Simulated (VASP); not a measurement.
# CoSi (R-3m) in VASP: a series of runs

The runs below take CoSi through single point, relaxation of cell and atoms, with PBE.

Everything below comes from runs of VASP 6.6.1. Logs are shortened: lines on timing, memory, paths and dates and some standing lists are left out, and cuts for length are marked.

## Step 1: The cell of the first run

Symmetry: R-3m, No. 166, trigonal system. The conventional cell has a = 2.487 Å, b = 2.487 Å, c = 11.882 Å, α = 90.00°, β = 90.00°, γ = 120.00°. Co (site symmetry -3m) has 6 Si at 2.45 Å and 6 Co at 2.49 Å within 3.2 Å. Si (site symmetry -3m) has 6 Co at 2.45 Å and 6 Si at 2.49 Å within 3.2 Å.

## Step 2: Single point, PBE, collinear spin, ferromagnetic start

Contents of INCAR:

```
SYSTEM = CoSi
PREC = Accurate
ENCUT = 600
EDIFF = 1E-6
ISMEAR = 0
SIGMA = 0.1
LREAL = .FALSE.
LASPH = .TRUE.
NELM = 200
ALGO = Normal
ISIF = 2
LWAVE = .FALSE.
LCHARG = .FALSE.
ISPIN = 2
MAGMOM = 3 0
LORBIT = 11
LMAXMIX = 4
GGA = PE
NBANDS = 18
GGA_COMPAT = .FALSE.
```

Contents of KPOINTS:

```
regular mesh
0
G
  12 12 12
  0 0 0
```

Contents of POSCAR:

```
CoSi
1.0
    1.2434147479      0.7178858394      3.9605062340
   -1.2434147479      0.7178858394      3.9605062340
    0.0000000000     -1.4357716788      3.9605062340
Co Si
1 1
Direct
    0.0000000000      0.0000000000      0.0000000000
    0.5000000000      0.5000000000      0.5000000000
```

Potentials or basis: VASP PAW PBE potentials, release 64 (Co, Si).

On the command line:

```bash
> cat potpaw_PBE.64/Co/POTCAR potpaw_PBE.64/Si/POTCAR > POTCAR
> mpirun -np 1 vasp_std > vasp.out
```

OUTCAR:

```text
SYSTEM = CoSi
   PREC = Accurate
   ENCUT = 600
   EDIFF = 1E-6
   ISMEAR = 0
   LREAL = .FALSE.
   LASPH = .TRUE.
   NELM = 200
   ISIF = 2
   ISPIN = 2
   LORBIT = 11
   GGA = PE

 ion  position               nearest neighbor table
   1  0.000  0.000  0.000-   2 2.45   2 2.45   2 2.45   2 2.45   2 2.45   2 2.45
   2  0.500  0.500  0.500-   1 2.45   1 2.45   1 2.45   1 2.45   1 2.45   1 2.45

  LATTYP: Found a trigonal (rhomboedric) cell.
 ALAT       =     4.2127247647
 COS(alpha) =     0.8257648184

  Lattice vectors:

 A1 = (   1.2434147479,   0.7178858394,   3.9605062340)
 A2 = (  -1.2434147479,   0.7178858394,   3.9605062340)
 A3 = (   0.0000000000,  -1.4357716788,   3.9605062340)

Analysis of symmetry for initial positions (statically):
=====================================================================
 Subroutine PRICEL returns:
 Original cell was already a primitive cell.

 Routine SETGRP: Setting up the symmetry group for a
 trigonal (rhombohedral) supercell.

 Subroutine GETGRP returns: Found 12 space group operations
 (whereof 12 operations were pure point group operations)
 out of a pool of 12 trial point group operations.

The static configuration has the point symmetry D_3d.

Analysis of symmetry for dynamics (positions and initial velocities):
=====================================================================
 Subroutine PRICEL returns:
 Original cell was already a primitive cell.

 Routine SETGRP: Setting up the symmetry group for a
 trigonal (rhombohedral) supercell.

 Subroutine GETGRP returns: Found 12 space group operations
 (whereof 12 operations were pure point group operations)
 out of a pool of 12 trial point group operations.

The dynamic configuration has the point symmetry D_3d.

Analysis of structural, dynamic, and magnetic symmetry:
=====================================================================
 Subroutine PRICEL returns:
 Original cell was already a primitive cell.

 Routine SETGRP: Setting up the symmetry group for a
 trigonal (rhombohedral) supercell.

 Subroutine GETGRP returns: Found 12 space group operations
 (whereof 12 operations were pure point group operations)
 out of a pool of 12 trial point group operations.

The overall configuration has the point symmetry D_3d.

 Subroutine INISYM returns: Found 12 space group operations
 (whereof 12 operations are pure point group operations),
 and found     1 'primitive' translations

----------------------------------------------------------------------------------------

                                     Primitive cell

  volume of cell :      21.2116

  direct lattice vectors                    reciprocal lattice vectors
     1.243414748  0.717885839  3.960506234     0.402118441  0.232163190  0.084164325
    -1.243414748  0.717885839  3.960506234    -0.402118441  0.232163190  0.084164325
     0.000000000 -1.435771679  3.960506234     0.000000000 -0.464326380  0.084164325

  length of vectors
     4.212724765  4.212724765  4.212724765     0.471892595  0.471892595  0.471892595

  position of ions in fractional coordinates (direct lattice)
     0.000000000  0.000000000  0.000000000
     0.500000000  0.500000000  0.500000000

  ion indices of the primitive-cell ions
   primitive index   ion index
                 1           1
                 2           2

----------------------------------------------------------------------------------------

 KPOINTS: regular mesh

Automatic generation of k-mesh.
 Grid dimensions read from file:
 generate k-points for:   12   12   12

 Generating k-lattice:

  Cartesian coordinates                     Fractional coordinates (reciprocal lattice)
     0.033509870  0.019346933  0.007013694     0.083333333  0.000000000  0.000000000
    -0.033509870  0.019346933  0.007013694     0.000000000  0.083333333  0.000000000
     0.000000000 -0.038693865  0.007013694     0.000000000  0.000000000  0.083333333

  Length of vectors
     0.039324383  0.039324383  0.039324383

  Shift w.r.t. Gamma in fractional coordinates (k-lattice)
     0.000000000  0.000000000  0.000000000

 Subroutine IBZKPT returns following result:
 ===========================================

 Found    189 irreducible k-points:

 Following reciprocal coordinates:
            Coordinates               Weight
  0.000000  0.000000  0.000000      1.000000
  0.083333  0.000000  0.000000      6.000000
  0.166667  0.000000  0.000000      6.000000
  0.250000  0.000000  0.000000      6.000000
  0.333333  0.000000  0.000000      6.000000
  0.416667  0.000000  0.000000      6.000000
[... 16 lines left out ...]
  0.500000  0.166667  0.000000     12.000000
 -0.416667  0.166667 -0.000000     12.000000
 [... further k-points ...]
   k-points           NKPTS =    189   k-points in BZ     NKDIM =    189   number of bands    NBANDS=     18
   number of dos      NEDOS =    301   number of ions     NIONS =      2
   total plane-waves  NPLWV =  46656
[... 30 lines left out ...]
   ISMEAR =     0;   SIGMA  =   0.10  broadening in eV -4-tet -1-fermi 0-gaus
   EFERMI_NEDOS =   21; number of points for ismear=-14 and -15
   IALGO  =     38    algorithm
   IMIX   =      4    mixing-type and parameters
     AMIX     =   0.40;   BMIX     =  1.00
     AMIX_MAG =   1.60;   BMIX_MAG =  1.00
  volume/ion in A,a.u.               =      10.61        71.57
  Fermi-wavevector in a.u.,A,eV,Ry     =   1.390587  2.627828 26.310024  1.933732
  Thomas-Fermi vector in A             =   2.514508
   LORBIT       =     11    0 simple, 1 ext, 2 COOP (PROOUT), +10 PAW based schemes
   GGA     = PE    functional components
   LHFCALC =     F    Hartree Fock is set to
   AEXX    =    0.0000 exact exchange contribution
   IVDW    =     0    specifies the selected vdW correction
   LEPSILON=     F    determine dielectric tensor
   LRPA    =     F    only Hartree local field effects (RPA)
 spin polarized calculation
 Gauss-broadening in eV      SIGMA  =   0.10
  energy-cutoff  :      600.00
  volume of cell :       21.21
 maximum number of plane-waves:       722
 NGX is ok and might be reduce to    36

 number of electron      13.0000001 magnetization       0.3022025

 Free energy of the ion-electron system (eV)
  ---------------------------------------------------
  ext. energy  EPLUGINS =         0.00000000
  ---------------------------------------------------
  free energy    TOTEN  =       -12.84382798 eV

  energy without entropy =      -12.83508361  energy(sigma->0) =      -12.83945580

 E-fermi :  12.6340     XC(G=0): -13.0186

 val. band max:       12.6269282843   @ k =  -0.1667   0.3333   0.1667
 cond. band min:      12.6399948622   @ k =   0.3333   0.0833   0.0000
 fundamental gap:      0.0130665779
 Fermi energy:        12.6339828248

 spin component 1

 k-point     1 :       0.0000    0.0000    0.0000
  band No.  band energies     occupation
      1      -1.9948      1.00000
      2       7.6518      1.00000
      3       7.7152      1.00000
      4      10.7052      1.00000
      5      10.7052      1.00000
      6      11.8506      1.00000
[... 10 lines left out ...]
     17      33.7286      0.00000
     18      36.2804      0.00000
[... 463 lines left out ...]
 k-point    24 :      -0.4167    0.1667   -0.0000
  band No.  band energies     occupation
      1       5.5494      1.00000
      2       6.5894      1.00000
      3       8.4062      1.00000
      4       9.6402      1.00000
      5      10.3783      1.00000
      6      11.8323      1.00000
[... 10 lines left out ...]
     17      37.7303      0.00000
     18      39.0993      0.00000

 [... further k-points ...]

 spin component 2

 k-point     1 :       0.0000    0.0000    0.0000
  band No.  band energies     occupation
      1      -2.0047      1.00000
      2       7.6270      1.00000
      3       7.8470      1.00000
      4      11.1289      1.00000
      5      11.1289      1.00000
      6      12.0768      1.00000
[... 10 lines left out ...]
     17      33.6894      0.00000
     18      36.2880      0.00000
[... 463 lines left out ...]
 k-point    24 :      -0.4167    0.1667   -0.0000
  band No.  band energies     occupation
      1       5.5751      1.00000
      2       6.5931      1.00000
      3       8.5638      1.00000
      4       9.9008      1.00000
      5      10.5474      1.00000
      6      12.1330      1.00000
[... 10 lines left out ...]
     17      37.7527      0.00000
     18      39.1101      0.00000

 [... further k-points ...]

------------------------ aborting loop because EDIFF is reached ----------------------------------------

  FORCE on cell =-STRESS in cart. coord.  units (eV):
  Direction    XX          YY          ZZ          XY          YZ          ZX
  --------------------------------------------------------------------------------------
  -------------------------------------------------------------------------------------
  Total        3.3290643      3.3290643     -3.4181123      0.0000000      0.0000000     -0.0000000
  in kB      251.4545012    251.4545012   -258.1805691      0.0000000      0.0000000     -0.0000000
  external PRESSURE =      81.5761444 kB  Pullay stress =       0.0000000 kB

 VOLUME and BASIS-vectors are now :
 -----------------------------------------------------------------------------
  energy-cutoff  :      600.00
  volume of cell :       21.21
      direct lattice vectors                 reciprocal lattice vectors
     1.243414748  0.717885839  3.960506234     0.402118441  0.232163190  0.084164325
    -1.243414748  0.717885839  3.960506234    -0.402118441  0.232163190  0.084164325
     0.000000000 -1.435771679  3.960506234     0.000000000 -0.464326380  0.084164325

 POSITION                                       TOTAL-FORCE (eV/Angst)
 -----------------------------------------------------------------------------------
      0.00000      0.00000      0.00000         0.000000     -0.000000     -0.000000
      0.00000      0.00000      5.94076         0.000000      0.000000      0.000000
 -----------------------------------------------------------------------------------
    total drift:                                0.000000      0.000000     -0.000000

  FREE ENERGIE OF THE ION-ELECTRON SYSTEM (eV)
  ---------------------------------------------------
  free  energy   TOTEN  =       -12.8438279845 eV

  energy  without entropy=      -12.8350836062  energy(sigma->0) =      -12.83945580

 total charge

# of ion       s       p       d       tot
------------------------------------------
    1        0.460   0.599   7.471   8.531
    2        0.727   0.899   0.000   1.625
--------------------------------------------------
tot          1.186   1.498   7.471  10.156

 magnetization (x)

# of ion       s       p       d       tot
------------------------------------------
    1       -0.003  -0.005   0.325   0.318
    2        0.002  -0.004   0.000  -0.002
--------------------------------------------------
tot         -0.001  -0.009   0.325   0.315
```

Run time: 16 min. Hardware: 1 thread of Oxide Virtual Turin-like, shared host; peak memory 0.3 GiB.

What came out:

```yaml
Free_energy: -12.8438 eV
Pressure: 8.2 GPa
Net_moment: 0.30 μB per cell
Site_moments: Co +0.32; Si -0.00 μB
Valence_electrons_inside_the_program's_atomic_spheres: Co 8.53; Si 1.62
```

Stress tensor (GPa, compression positive):
```
 25.15   0.00   0.00
  0.00  25.15   0.00
  0.00   0.00 -25.82
```

Levels at points of the mesh, in eV from the Fermi level:
Spin up:
```tsv
k point	band 3	band 4	band 5	band 6	band 7	band 8	band 9	band 10	band 11	band 12
(0.00, 0.00, 0.00)	-4.92	-1.93	-1.93	-0.78	-0.78	1.24	13.60	13.60	14.21	14.21
(0.50, 0.00, 0.00)	-4.74	-3.26	-1.40	0.08	0.31	1.51	4.96	6.50	8.33	10.67
(0.50, 0.50, 0.00)	-4.22	-2.72	-1.61	-1.23	0.08	0.48	4.47	6.91	9.73	10.21
(0.50, 0.50, 0.50)	-3.24	-1.93	-1.93	-0.74	-0.74	6.83	10.79	13.53	13.53	14.08
```
Spin down:
| k point | band 3 | band 4 | band 5 | band 6 | band 7 | band 8 | band 9 | band 10 |
| --- | --- | --- | --- | --- | --- | --- | --- | --- |
| (0.00, 0.00, 0.00) | -4.79 | -1.51 | -1.51 | -0.56 | -0.56 | 1.46 | 13.59 | 13.59 |
| (0.50, 0.00, 0.00) | -4.59 | -2.98 | -1.19 | 0.57 | 0.64 | 1.50 | 5.11 | 6.50 |
| (0.50, 0.50, 0.00) | -3.97 | -2.49 | -1.63 | -1.02 | 0.57 | 0.72 | 4.66 | 6.90 |
| (0.50, 0.50, 0.50) | -2.98 | -1.51 | -1.51 | -0.51 | -0.51 | 6.81 | 10.90 | 13.53 |

Caveat: the stress differs along the axes, from -26 to 25 GPa.

## Step 3: Single point, PBE, collinear spin, ferromagnetic start

This run uses another cell than the first one, of 11.13 Å³/atom.

Contents of INCAR:

```
PREC = Accurate
ENCUT = 600
EDIFF = 1E-6
ISMEAR = 0
SIGMA = 0.1
LREAL = F
LASPH = T
NELM = 200
ALGO = Normal
ISIF = 2
LWAVE = F
LCHARG = F
ISPIN = 2
MAGMOM = 0.33 0
LORBIT = 11
LMAXMIX = 4
GGA = PE
NBANDS = 18
GGA_COMPAT = F
```

Contents of KPOINTS:

```
Automatic mesh
0
Gamma
  12 12 12
```

Contents of POSCAR:

```
CoSi
1.0
    1.3271950664      0.7662564289      3.6478304125
   -1.3271950664      0.7662564289      3.6478304125
    0.0000000000     -1.5325128577      3.6478304125
Co Si
1 1
Direct
    0.0000000000      0.0000000000      0.0000000000
    0.5000000000      0.5000000000      0.5000000000
```

Potentials or basis: VASP PAW PBE potentials, release 64 (Co, Si).

On the command line:

```bash
> cat potpaw_PBE.64/Co/POTCAR potpaw_PBE.64/Si/POTCAR > POTCAR
> mpirun -np 1 vasp_std > vasp.out
```

Wall time 9.2 min (1 thread of Oxide Virtual Turin-like, shared host); peak memory 0.28 GiB.

Results (log left out):

* Free energy: -13.1886 eV
* Pressure: -0.4 GPa
* Net moment: 0.00 μB per cell
* Valence electrons inside the program's atomic spheres: Co 8.52; Si 1.61

Stress tensor (GPa, compression positive):
```
 0.14  0.00  0.00
 0.00  0.14  0.00
 0.00  0.00 -1.41
```

Levels at points of the mesh, in eV from the Fermi level:
Spin up:
```csv
k point,band 4,band 5,band 6,band 7,band 8,band 9,band 10,band 11
"(0.00, 0.00, 0.00)",-1.64,-1.64,-1.06,-1.06,3.34,10.73,10.73,13.35
"(0.50, 0.00, 0.00)",-2.56,-1.77,0.03,0.74,2.22,5.27,7.42,7.46
"(0.50, 0.50, 0.00)",-2.28,-1.76,-1.38,0.03,1.00,4.40,5.10,9.19
"(0.50, 0.50, 0.50)",-1.69,-1.69,-0.94,-0.94,9.58,11.53,11.53,12.04
```
Spin down:
```
           k point  band 4  band 5  band 6  band 7  band 8  band 9  band 10  band 11
(0.00, 0.00, 0.00)   -1.64   -1.64   -1.06   -1.06    3.34   10.73    10.73    13.35
(0.50, 0.00, 0.00)   -2.55   -1.76    0.03    0.75    2.22    5.27     7.42     7.46
(0.50, 0.50, 0.00)   -2.27   -1.76   -1.38    0.03    1.00    4.40     5.10     9.19
(0.50, 0.50, 0.50)   -1.68   -1.68   -0.94   -0.94    9.58   11.53    11.53    12.04
```

## Step 4: Relaxation of cell and atoms, PBE, collinear spin, ferromagnetic start

Contents of INCAR:

```
SYSTEM = CoSi
PREC     = Accurate       ! precision mode
ENCUT    = 600            ! plane-wave cutoff, eV
EDIFF    = 1E-7           ! SCF threshold, eV
ISMEAR   = 0              ! smearing method
SIGMA    = 0.1            ! smearing width, eV
LREAL    = .FALSE.        ! projectors in reciprocal space
LASPH    = .TRUE.         ! aspherical terms in the spheres
NELM     = 200            ! most SCF steps
ALGO     = Normal         ! electronic algorithm
ISIF     = 3              ! what is computed and relaxed
LWAVE    = .FALSE.        ! write WAVECAR
LCHARG   = .FALSE.        ! write CHGCAR
ISPIN    = 2              ! spin polarisation
MAGMOM   = 0.33 0         ! initial moments
LORBIT   = 11             ! projections on sites
LMAXMIX  = 4              ! l up to which the mixer works
GGA      = PE             ! functional
IBRION   = 2              ! ionic algorithm
NSW      = 90             ! ionic steps
EDIFFG   = -0.04          ! ionic threshold
GGA_COMPAT= .FALSE.      
NELMIN   = 4
```

Contents of KPOINTS:

```
Automatic mesh
0
G
  12 12 12
  0 0 0
```

Contents of POSCAR:

```
CoSi
1.0
    1.2434147479      0.7178858394      3.9605062340
   -1.2434147479      0.7178858394      3.9605062340
    0.0000000000     -1.4357716788      3.9605062340
Co Si
1 1
Direct
    0.0000000000      0.0000000000      0.0000000000
    0.5000000000      0.5000000000      0.5000000000
```

On the command line:

```bash
> cat potpaw_PBE.64/Co/POTCAR potpaw_PBE.64/Si/POTCAR > POTCAR
> mpirun -np 1 vasp_std > vasp.out
```

Run time: 32 min. Hardware: 1 thread of Oxide Virtual Turin-like, shared host; peak memory 0.29 GiB.

It converged, with:

* Free energy: -13.1892 eV
* Relaxed volume: 11.12 Å³/atom
* Relaxed cell: a = 3.955 Å, b = 3.955 Å, c = 3.955 Å, α = 39.21°, β = 39.21°, γ = 39.21°
* Space group after relaxing (to 0.1 Å): R-3m (No. 166)
* Energy gained by relaxing: 172.7 meV/atom
* Ionic steps: 6
* Pressure after relaxing: 0.1 GPa
* Net moment: 0.23 μB per cell
* Site moments: Co +0.26; Si -0.01 μB
* Valence electrons inside the program's atomic spheres: Co 8.52; Si 1.61

Stress tensor (GPa, compression positive):
```
 0.23  0.00  0.00
 0.00  0.23  0.00
 0.00  0.00 -0.16
```

The path:
```csv
step,energy change (eV),largest force (eV/Å),pressure (GPa),volume (Å³)
1,0.0000,0.0000,8.17,21.21
2,-0.3387,0.0000,-3.43,22.72
3,-0.3423,0.0000,-2.89,22.57
4,-0.3421,0.0000,-2.79,22.55
5,-0.3421,0.0000,3.12,21.94
6,-0.3454,0.0000,0.10,22.24
```

Final structure:
```
Co Si
1.0
     1.32702    0.76615    3.64639
    -1.32702    0.76615    3.64639
     0.00000   -1.53231    3.64639
Co Si
1 1
Direct
  0.00000 0.00000 0.00000
  0.50000 0.50000 0.50000
```

Levels at points of the mesh, in eV from the Fermi level:
Spin up:
```csv
k point,band 3,band 4,band 5,band 6,band 7,band 8,band 9,band 10
"(0.00, 0.00, 0.00)",-3.14,-1.84,-1.84,-1.16,-1.16,3.28,10.75,10.75
"(0.50, 0.00, 0.00)",-4.50,-2.68,-1.85,-0.20,0.61,2.22,5.21,7.44
"(0.50, 0.50, 0.00)",-3.77,-2.36,-1.75,-1.47,-0.20,0.90,4.33,5.12
"(0.50, 0.50, 0.50)",-2.49,-1.88,-1.88,-1.04,-1.04,9.60,11.54,12.06
```
Spin down:
```tsv
k point	band 2	band 3	band 4	band 5	band 6	band 7	band 8	band 9	band 10
(0.00, 0.00, 0.00)	-3.99	-3.16	-1.49	-1.49	-0.98	-0.98	3.41	10.72	10.72
(0.50, 0.00, 0.00)	-6.74	-4.37	-2.45	-1.70	0.21	0.87	2.21	5.32	7.41
(0.50, 0.50, 0.00)	-6.06	-3.56	-2.19	-1.77	-1.30	0.21	1.10	4.46	5.10
(0.50, 0.50, 0.50)	-8.48	-2.28	-1.54	-1.54	-0.85	-0.85	9.57	11.54	12.04
```

## Step 5: Summary

```csv
task,cell,gap on the mesh (eV),pressure (GPa),moment (μB)
single point,"a = 4.213 Å, angles 34.3°, 2 atoms",none,8.2,0.30
single point,"a = 3.957 Å, angles 39.2°, 2 atoms",none,-0.4,0.00
relaxation of cell and atoms,"relaxed from a = 4.213 Å, angles 34.3°, 2 atoms",none,0.1,0.23
```

Alike in all rows: level PBE; potentials or basis VASP PAW PBE potentials, release 64 (Co, Si); spin collinear, ferromagnetic start; k mesh 12 × 12 × 12; cutoff (eV) 600; smearing gaussian 0.1 eV.

Caveats: the stress differs along the axes, from -26 to 25 GPa (at least some runs).

Total energies depend on the potentials used, so only differences within one code and one set of settings carry meaning.

The gap in the log of VASP goes by the Fermi energy; the results here count the filled bands.